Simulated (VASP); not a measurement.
Wanted: the native input for a VASP 6.6.1 run.

| Item | Value |
| --- | --- |
| Task | relaxation of cell and atoms |
| Functional | PBEsol |
| Dispersion | D4 |
| Potentials or basis | VASP PAW PBE potentials, release 64 (Mn_pv, S) |
| Cutoff | 600 eV |
| k mesh | 9 × 9 × 9 |
| Occupations | fermi-dirac, width 0.05 eV |
| Spin | collinear spin, ferromagnetic start |
| Starting moments | [4.0, 0.0] μB |
| Dipole correction | no |
| Further INCAR settings | ALGO = Normal; EDIFF = 1e-07; IBRION = 2; EDIFFG = -0.01; NSW = 60; ISIF = 3 |

The structure of MnS lies in POSCAR:

```
MnS
1.0
    0.0000000000      2.6045000000      2.6045000000
    2.6045000000      0.0000000000      2.6045000000
    2.6045000000      2.6045000000      0.0000000000
Mn S
1 1
Direct
    0.0000000000      0.0000000000      0.0000000000
    0.5000000000      0.5000000000      0.5000000000
```

The input as run:

INCAR

```
SYSTEM = MnS
PREC     = Accurate       ! precision mode
ENCUT    = 600            ! plane-wave cutoff, eV
EDIFF    = 1E-7           ! SCF threshold, eV
ISMEAR   = -1             ! smearing method
SIGMA    = 0.05           ! smearing width, eV
LREAL    = .FALSE.        ! projectors in reciprocal space
LASPH    = .TRUE.         ! aspherical terms in the spheres
NELM     = 150            ! most SCF steps
ALGO     = Normal         ! electronic algorithm
ISIF     = 3              ! what is computed and relaxed
LWAVE    = .FALSE.        ! write WAVECAR
LCHARG   = .FALSE.        ! write CHGCAR
ISPIN    = 2              ! spin polarisation
MAGMOM   = 4 0            ! initial moments
LORBIT   = 11             ! projections on sites
LMAXMIX  = 4              ! l up to which the mixer works
GGA      = PS             ! functional
IVDW     = 13             ! dispersion correction
IBRION   = 2              ! ionic algorithm
NSW      = 60             ! ionic steps
EDIFFG   = -0.01          ! ionic threshold
```

KPOINTS

```
Automatic mesh
0
G
  9 9 9
  0 0 0
```

Potentials or basis: VASP PAW PBE potentials, release 64 (Mn_pv, S).

Command:

```sh
$ cat potpaw_PBE.64/Mn_pv/POTCAR potpaw_PBE.64/S/POTCAR > POTCAR
$ mpirun -np 1 vasp_std > vasp.out
```

It gave:

* Relaxed volume: 14.49 Å³/atom
* Relaxed cell: a = 3.448 Å, b = 3.448 Å, c = 3.448 Å, α = 60.00°, β = 60.00°, γ = 60.00°
* Space group after relaxing (to 0.1 Å): Fm-3m (No. 225)
* Energy gained by relaxing: 109.5 meV/atom
* Ionic steps: 8
* Pressure after relaxing: -0.1 GPa
* Net moment: 3.94 μB per cell
* Site moments: Mn +3.66; S +0.05 μB
* Valence electrons inside the program's atomic spheres: Mn 11.55; S 3.73
* Dispersion energy per atom: -0.276 eV

Caveat: the volume moved by over 15 % at a fixed basis, so the end points are rough; the PAW data sets were made with another functional, which shifts forces and pressure a little; a cell with one magnetic atom can't hold antiferromagnetic order, which such compounds often take.

It took 2.4 min on 1 thread of AMD EPYC 9R45 96-Core Processor (Zen 5), on a shared host, peak memory 0.19 GiB.
